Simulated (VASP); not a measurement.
# HgH3 (Fm-3m) in VASP: single point with PBE

Aim: the single point of HgH3 with PBE.

Program: VASP 6.6.1. These are calculated values, not measurements. Logs are shortened: lines on timing, memory, paths and dates and some standing lists are left out, and cuts for length are marked.

### Step 1. The cell of the first run

It takes space group Fm-3m (No. 225, cubic). The conventional cell has a = 5.244 Å, b = 5.244 Å, c = 5.244 Å, α = 90.00°, β = 90.00°, γ = 90.00°. Hg (site symmetry m-3m) has 14 H at 2.27 to 2.62 Å within 3.0 Å. Within 3.0 Å of H (site symmetry m-3m) lie 8 H at 2.27 Å and 6 Hg at 2.62 Å. Within 3.0 Å of H (site symmetry -43m) lie 4 Hg at 2.27 Å and 10 H at 2.27 to 2.62 Å.

### Step 2. Single point, PBE

Contents of INCAR:

```
PREC = Accurate ; ENCUT = 500
EDIFF = 1E-6 ; ISMEAR = 0
SIGMA = 0.1 ; LREAL = F
LASPH = T ; NELM = 120
ALGO = Normal ; ISIF = 2
LWAVE = F ; LCHARG = F
GGA = PE ; NBANDS = 16
GGA_COMPAT = F
```

Contents of KPOINTS:

```
Automatic mesh
0
Gamma
  16 16 16
```

Contents of POSCAR:

```
HgH3
1.0
    0.0000000000      2.6220910920      2.6220910920
    2.6220910920      0.0000000000      2.6220910920
    2.6220910920      2.6220910920      0.0000000000
Hg H
1 3
Direct
    0.0000000000      0.0000000000      0.0000000000
    0.5000000000      0.5000000000      0.5000000000
    0.2500000000      0.2500000000      0.2500000000
    0.7500000000      0.7500000000      0.7500000000
```

Potentials or basis: VASP PAW PBE potentials, release 64 (Hg, H).

Command:

```console
cat potpaw_PBE.64/Hg/POTCAR potpaw_PBE.64/H/POTCAR > POTCAR
mpirun -np 1 vasp_std > vasp.out
```

OUTCAR:

```text
PREC = Accurate
   ENCUT = 500
   EDIFF = 1E-6
   ISMEAR = 0
   LREAL = F
   LASPH = T
   NELM = 120
   ISIF = 2
   GGA = PE

 ion  position               nearest neighbor table
   1  0.000  0.000  0.000-   4 2.27   4 2.27   4 2.27   3 2.27   4 2.27   3 2.27   3 2.27   3 2.27

   2  0.500  0.500  0.500-
   3  0.250  0.250  0.250-   1 2.27   1 2.27   1 2.27   1 2.27
   4  0.750  0.750  0.750-   1 2.27   1 2.27   1 2.27   1 2.27

  LATTYP: Found a face centered cubic cell.
 ALAT       =     5.2441821840

  Lattice vectors:

 A1 = (   0.0000000000,   2.6220910920,   2.6220910920)
 A2 = (   2.6220910920,   0.0000000000,   2.6220910920)
 A3 = (   2.6220910920,   2.6220910920,   0.0000000000)

Analysis of symmetry for initial positions (statically):
=====================================================================
 Subroutine PRICEL returns:
 Original cell was already a primitive cell.

 Routine SETGRP: Setting up the symmetry group for a
 face centered cubic supercell.

 Subroutine GETGRP returns: Found 48 space group operations
 (whereof 48 operations were pure point group operations)
 out of a pool of 48 trial point group operations.

The static configuration has the point symmetry O_h .

Analysis of symmetry for dynamics (positions and initial velocities):
=====================================================================
 Subroutine PRICEL returns:
 Original cell was already a primitive cell.

 Routine SETGRP: Setting up the symmetry group for a
 face centered cubic supercell.

 Subroutine GETGRP returns: Found 48 space group operations
 (whereof 48 operations were pure point group operations)
 out of a pool of 48 trial point group operations.

The dynamic configuration has the point symmetry O_h .

 Subroutine INISYM returns: Found 48 space group operations
 (whereof 48 operations are pure point group operations),
 and found     1 'primitive' translations

----------------------------------------------------------------------------------------

                                     Primitive cell

  volume of cell :      36.0556

  direct lattice vectors                    reciprocal lattice vectors
     0.000000000  2.622091092  2.622091092    -0.190687502  0.190687502  0.190687502
     2.622091092  0.000000000  2.622091092     0.190687502 -0.190687502  0.190687502
     2.622091092  2.622091092  0.000000000     0.190687502  0.190687502 -0.190687502

  length of vectors
     3.708196784  3.708196784  3.708196784     0.330280442  0.330280442  0.330280442

  position of ions in fractional coordinates (direct lattice)
     0.000000000  0.000000000  0.000000000
     0.500000000  0.500000000  0.500000000
     0.250000000  0.250000000  0.250000000
     0.750000000  0.750000000  0.750000000

  ion indices of the primitive-cell ions
   primitive index   ion index
                 1           1
                 2           2
                 3           3
                 4           4

----------------------------------------------------------------------------------------

 KPOINTS: Automatic mesh

Automatic generation of k-mesh.
 Grid dimensions read from file:
 generate k-points for:   16   16   16

 Generating k-lattice:

  Cartesian coordinates                     Fractional coordinates (reciprocal lattice)
    -0.011917969  0.011917969  0.011917969     0.062500000  0.000000000  0.000000000
     0.011917969 -0.011917969  0.011917969     0.000000000  0.062500000  0.000000000
     0.011917969  0.011917969 -0.011917969     0.000000000  0.000000000  0.062500000

  Length of vectors
     0.020642528  0.020642528  0.020642528

  Shift w.r.t. Gamma in fractional coordinates (k-lattice)
     0.000000000  0.000000000  0.000000000

 Subroutine IBZKPT returns following result:
 ===========================================

 Found    145 irreducible k-points:

 Following reciprocal coordinates:
            Coordinates               Weight
  0.000000  0.000000  0.000000      1.000000
  0.062500  0.000000  0.000000      8.000000
  0.125000  0.000000  0.000000      8.000000
  0.187500  0.000000  0.000000      8.000000
  0.250000  0.000000  0.000000      8.000000
  0.312500  0.000000  0.000000      8.000000
[... 16 lines left out ...]
 -0.125000  0.062500  0.000000     24.000000
 -0.062500  0.062500  0.000000     12.000000
 [... further k-points ...]
   k-points           NKPTS =    145   k-points in BZ     NKDIM =    145   number of bands    NBANDS=     16
   number of dos      NEDOS =    301   number of ions     NIONS =      4
   total plane-waves  NPLWV =  21952
   dimension x,y,z NGX =    28 NGY =   28 NGZ =   28
   dimension x,y,z NGXF=    56 NGYF=   56 NGZF=   56
   ions per type =               1   3
   NGX,Y,Z   is equivalent  to a cutoff of  12.55, 12.55, 12.55 a.u.
   NGXF,Y,Z  is equivalent  to a cutoff of  25.11, 25.11, 25.11 a.u.
 SYSTEM =  unknown system
   PREC   = accura    normal or accurate (medium, high low for compatibility)
   ISTART =      0    job   : 0-new  1-cont  2-samecut
   ICHARG =      2    charge: 1-file 2-atom 10-const
   ISPIN  =      1    spin polarized calculation?
   LNONCOLLINEAR =      F non collinear calculations
   LSORBIT =      F    spin-orbit coupling
   LASPH  =      T    aspherical Exc in radial PAW
   ENCUT  =  500.0 eV  36.75 Ry    6.06 a.u.   6.76  6.76  6.76*2*pi/ulx,y,z
   NELM   =    120;   NELMIN=  2; NELMDL= -5     # of ELM steps
   EDIFF  = 0.1E-05   stopping-criterion for ELM
   LREAL  =      F    real-space projection
   EDIFFG = 0.1E-04   stopping-criterion for IOM
   NSW    =      0    number of steps for IOM
   IBRION =     -1    ionic relax: 0-MD 1-quasi-New 2-CG
   NFREE  =      0    steps in history (QN), initial steepest desc. (CG)
   ISIF   =      2    stress and relaxation
   ISYM   =      2    0-nonsym 1-usesym 2-fastsym
   POTIM  = 0.5000    time-step for ionic-motion
   TEBEG  =    0.0;   TEEND  =   0.0 temperature during run
   PSTRESS=    0.0 pullay stress
   NELECT =      15.0000    total number of electrons
   NUPDOWN=      -1.0000    fix difference up-down
   EMIN   =  10.00;   EMAX   =-10.00  energy-range for DOS
   EFERMI =   0.00;   METHOD = LEGACY
   ISMEAR =     0;   SIGMA  =   0.10  broadening in eV -4-tet -1-fermi 0-gaus
   EFERMI_NEDOS =   21; number of points for ismear=-14 and -15
   IALGO  =     38    algorithm
   IMIX   =      4    mixing-type and parameters
     AMIX     =   0.40;   BMIX     =  1.00
     AMIX_MAG =   1.60;   BMIX_MAG =  1.00
  volume/ion in A,a.u.               =       9.01        60.83
  Fermi-wavevector in a.u.,A,eV,Ry     =   1.222121  2.309473 20.321380  1.493579
  Thomas-Fermi vector in A             =   2.357279
   LORBIT       =      0    0 simple, 1 ext, 2 COOP (PROOUT), +10 PAW based schemes
   GGA     = PE    functional components
   LHFCALC =     F    Hartree Fock is set to
   AEXX    =    0.0000 exact exchange contribution
   IVDW    =     0    specifies the selected vdW correction
   LEPSILON=     F    determine dielectric tensor
   LRPA    =     F    only Hartree local field effects (RPA)
 non-spin polarized calculation
 Gauss-broadening in eV      SIGMA  =   0.10
  energy-cutoff  :      500.00
  volume of cell :       36.06
 maximum number of plane-waves:       941
   NGX = 13   NGY = 13   NGZ = 13

 number of electron      14.9999999 magnetization

 Free energy of the ion-electron system (eV)
  ---------------------------------------------------
  ext. energy  EPLUGINS =         0.00000000
  ---------------------------------------------------
  free energy    TOTEN  =        -5.50663270 eV

  energy without entropy =       -5.49794396  energy(sigma->0) =       -5.50228833

 E-fermi :   1.6253     XC(G=0): -10.5421

 val. band max:        1.6194130172   @ k =   0.1875   0.0000   0.0000
 cond. band min:       1.6275806646   @ k =   0.0625   0.0000   0.0000
 fundamental gap:      0.0081676474
 Fermi energy:         1.6253072799

 k-point     1 :       0.0000    0.0000    0.0000
  band No.  band energies     occupation
      1      -8.6591      2.00000
      2      -5.0563      2.00000
      3      -5.0563      2.00000
      4      -5.0563      2.00000
      5      -4.6593      2.00000
      6      -4.6593      2.00000
[... 8 lines left out ...]
     15      14.3320      0.00000
     16      15.7540      0.00000

 k-point     2 :       0.0625    0.0000    0.0000
  band No.  band energies     occupation
      1      -8.5906      2.00000
      2      -5.0889      2.00000
      3      -5.0449      2.00000
      4      -5.0449      2.00000
      5      -4.6626      2.00000
      6      -4.6626      2.00000
[... 8 lines left out ...]
     15      14.9234      0.00000
     16      15.5454      0.00000

 k-point     3 :       0.1250    0.0000    0.0000
  band No.  band energies     occupation
      1      -8.3877      2.00000
      2      -5.1752      2.00000
      3      -5.0158      2.00000
      4      -5.0158      2.00000
      5      -4.6684      2.00000
      6      -4.6684      2.00000
[... 8 lines left out ...]
     15      15.2438      0.00000
     16      15.2438      0.00000

 k-point     4 :       0.1875    0.0000    0.0000
  band No.  band energies     occupation
      1      -8.0609      2.00000
      2      -5.2845      2.00000
      3      -4.9838      2.00000
      4      -4.9838      2.00000
      5      -4.6639      2.00000
      6      -4.6639      2.00000
[... 8 lines left out ...]
     15      15.8157      0.00000
     16      15.8157      0.00000

 k-point     5 :       0.2500    0.0000    0.0000
  band No.  band energies     occupation
      1      -7.6353      2.00000
      2      -5.3696      2.00000
      3      -4.9686      2.00000
      4      -4.9686      2.00000
      5      -4.6335      2.00000
      6      -4.6335      2.00000
[... 8 lines left out ...]
     15      16.6962      0.00000
     16      16.6962      0.00000

 k-point     6 :       0.3125    0.0000    0.0000
  band No.  band energies     occupation
      1      -7.1721      2.00000
      2      -5.3571      2.00000
      3      -4.9755      2.00000
      4      -4.9755      2.00000
      5      -4.5783      2.00000
      6      -4.5783      2.00000
[... 8 lines left out ...]
     15      17.7148      0.00000
     16      17.7148      0.00000
[... 267 lines left out ...]
 k-point    21 :      -0.2500    0.0625    0.0000
  band No.  band energies     occupation
      1      -7.4242      2.00000
      2      -5.4178      2.00000
      3      -4.9689      2.00000
      4      -4.9527      2.00000
      5      -4.6657      2.00000
      6      -4.5520      2.00000
[... 8 lines left out ...]
     15      16.2297      0.00000
     16      18.1276      0.00000

 k-point    22 :      -0.1875    0.0625    0.0000
  band No.  band energies     occupation
      1      -7.8699      2.00000
      2      -5.3508      2.00000
      3      -4.9663      2.00000
      4      -4.9633      2.00000
      5      -4.7009      2.00000
      6      -4.6107      2.00000
[... 8 lines left out ...]
     15      15.3310      0.00000
     16      17.2654      0.00000

 k-point    23 :      -0.1250    0.0625    0.0000
  band No.  band energies     occupation
      1      -8.2322      2.00000
      2      -5.2432      2.00000
      3      -4.9968      2.00000
      4      -4.9871      2.00000
      5      -4.6994      2.00000
      6      -4.6413      2.00000
[... 8 lines left out ...]
     15      15.4070      0.00000
     16      16.4056      0.00000

 k-point    24 :      -0.0625    0.0625    0.0000
  band No.  band energies     occupation
      1      -8.4771      2.00000
      2      -5.1444      2.00000
      3      -5.0300      2.00000
      4      -5.0198      2.00000
      5      -4.6810      2.00000
      6      -4.6533      2.00000
[... 8 lines left out ...]
     15      15.2812      0.00000
     16      15.3098      0.00000

 [... further k-points ...]

------------------------ aborting loop because EDIFF is reached ----------------------------------------

  FORCE on cell =-STRESS in cart. coord.  units (eV):
  Direction    XX          YY          ZZ          XY          YZ          ZX
  --------------------------------------------------------------------------------------
  -------------------------------------------------------------------------------------
  Total        0.0454337      0.0454337      0.0454337      0.0000000      0.0000000      0.0000000
  in kB        2.0189036      2.0189036      2.0189036      0.0000000      0.0000000      0.0000000
  external PRESSURE =       2.0189036 kB  Pullay stress =       0.0000000 kB

 VOLUME and BASIS-vectors are now :
 -----------------------------------------------------------------------------
  energy-cutoff  :      500.00
  volume of cell :       36.06
      direct lattice vectors                 reciprocal lattice vectors
     0.000000000  2.622091092  2.622091092    -0.190687502  0.190687502  0.190687502
     2.622091092  0.000000000  2.622091092     0.190687502 -0.190687502  0.190687502
     2.622091092  2.622091092  0.000000000     0.190687502  0.190687502 -0.190687502

 POSITION                                       TOTAL-FORCE (eV/Angst)
 -----------------------------------------------------------------------------------
      0.00000      0.00000      0.00000         0.000000     -0.000000      0.000000
      2.62209      2.62209      2.62209         0.000000     -0.000000      0.000000
      1.31105      1.31105      1.31105        -0.000000     -0.000000      0.000000
      3.93314      3.93314      3.93314        -0.000000      0.000000     -0.000000
 -----------------------------------------------------------------------------------
    total drift:                               -0.000000     -0.000000      0.000000

  FREE ENERGIE OF THE ION-ELECTRON SYSTEM (eV)
  ---------------------------------------------------
  free  energy   TOTEN  =        -5.5066326965 eV

  energy  without entropy=       -5.4979439632  energy(sigma->0) =       -5.50228833
```

Wall time 79 s (1 thread of Intel Xeon 8481C, shared host); peak memory 0.21 GiB.

Results:

```
Free energy            : -5.5066 eV
Pressure               : 0.2 GPa
Band gap on the k mesh : zero (an odd number of electrons rules out a gap without spin polarisation)
```

Caveat: spin-orbit coupling is left out, which moves the levels of the heavy elements; an odd number of electrons without spin polarisation forces a metal; a magnetic or distorted state may lie lower.
